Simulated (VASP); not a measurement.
Write the native input for VASP 6.6.1 that does the following.

```
Task                   : single point
Functional             : PBEsol
Potentials or basis    : VASP PAW PBE potentials, release 64 (Bi_d)
Cutoff                 : 500 eV
k mesh                 : 14 × 14 × 14
Occupations            : fermi-dirac, width 0.1 eV
Spin                   : no spin polarisation
Dipole correction      : no
Further INCAR settings : ALGO = Normal; EDIFF = 1e-06; NBANDS = 14
```

The structure of Bi lies in POSCAR:

```
Bi
1.0
   -1.8770214485      1.8770214485      1.8770214485
    1.8770214485     -1.8770214485      1.8770214485
    1.8770214485      1.8770214485     -1.8770214485
Bi
1
Direct
    0.0000000000      0.0000000000      0.0000000000
```

This isn't the form of Bi at room conditions, which is rhombohedral.

These files were run (other wordings do the same):

INCAR

```
PREC = Accurate
ENCUT = 500
EDIFF = 1E-6
ISMEAR = -1
SIGMA = 0.1
LREAL = F
LASPH = T
NELM = 120
ALGO = Normal
ISIF = 2
LWAVE = F
LCHARG = T
GGA = PS
LELF = T
LVHAR = T
NBANDS = 14
GGA_COMPAT = F
```

KPOINTS

```
Automatic mesh
0
Gamma
  14 14 14
```

Potentials or basis: VASP PAW PBE potentials, release 64 (Bi_d).

Run with:

```sh
$ cat potpaw_PBE.64/Bi_d/POTCAR > POTCAR
$ mpirun -np 1 vasp_std > vasp.out
```

Results of the run:

The pressure is 10.0 GPa and the band gap on the k mesh is zero (an odd number of electrons rules out a gap without spin polarisation).

Caveat: the cell stands under pressure; the PAW data sets were made with another functional, which shifts forces and pressure a little; spin-orbit coupling is left out, which moves the levels of the heavy elements.

It used 16 s of CPU time on 1 thread of Intel Xeon 8481C, with other jobs on the host.
